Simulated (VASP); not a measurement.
Write the native input for VASP 6.6.1 that does the following.

```yaml
Task: single point
Functional: PBEsol
Potentials_or_basis: VASP PAW PBE potentials, release 64 (Ti_sv, C)
Cutoff: 520 eV
k_mesh: 8 × 8 × 8
Occupations: gaussian, width 0.1 eV
Spin: no spin polarisation
Dipole_correction: no
Further_INCAR_settings: ALGO = Normal; EDIFF = 1e-06; NBANDS = 68
```

The structure of Ti2C lies in POSCAR:

```
Ti2C
1.0
    0.0000000000      4.2104513302      4.2104513302
    4.2104513302      0.0000000000      4.2104513302
    4.2788444483      4.2788444483     -0.0683931181
Ti C
8 4
Direct
    0.8572739435      0.3809086855      0.3809086855
    0.3809086855      0.3809086855      0.3809086855
    0.3809086855      0.3809086855      0.8572739435
    0.8690913145      0.3927260565      0.8690913145
    0.8690913145      0.8690913145      0.8690913145
    0.3927260565      0.8690913145      0.8690913145
    0.8690913145      0.8690913145      0.3927260565
    0.3809086855      0.8572739435      0.3809086855
    0.6250000000      0.6250000000      0.6250000000
    0.1250000000      0.6250000000      0.6250000000
    0.6250000000      0.6250000000      0.1250000000
    0.6250000000      0.1250000000      0.6250000000
```

This cell differs from its parent crystal: biaxial strain in the a-b plane: -1.5 %.

These files were run (other wordings do the same):

INCAR

```
PREC = Accurate
ENCUT = 520
EDIFF = 1E-6
ISMEAR = 0
SIGMA = 0.1
LREAL = F
LASPH = T
NELM = 100
ALGO = Normal
ISIF = 2
LWAVE = F
LCHARG = F
GGA = PS
NBANDS = 68
```

KPOINTS

```
regular mesh
0
Gamma
  8 8 8
```

Potentials or basis: VASP PAW PBE potentials, release 64 (Ti_sv, C).

Command:

```sh
$ cat potpaw_PBE.64/Ti_sv/POTCAR potpaw_PBE.64/C/POTCAR > POTCAR
$ mpirun -np 1 vasp_std > vasp.out
```

Results of the run:

The pressure is 4.5 GPa. The largest force is 0.349 eV/Å. The band gap on the k mesh is zero (bands 56 and 57 overlap by 0.47 eV).

Caveat: the cell differs from its parent crystal (biaxial strain in the a-b plane: -1.5 %); the cell stands under pressure; the PAW data sets were made with another functional, which shifts forces and pressure a little.

Run time: 11 min on 1 thread of Intel(R) Xeon(R) 6975P-C (Granite Rapids), on a shared host, peak memory 0.63 GiB.
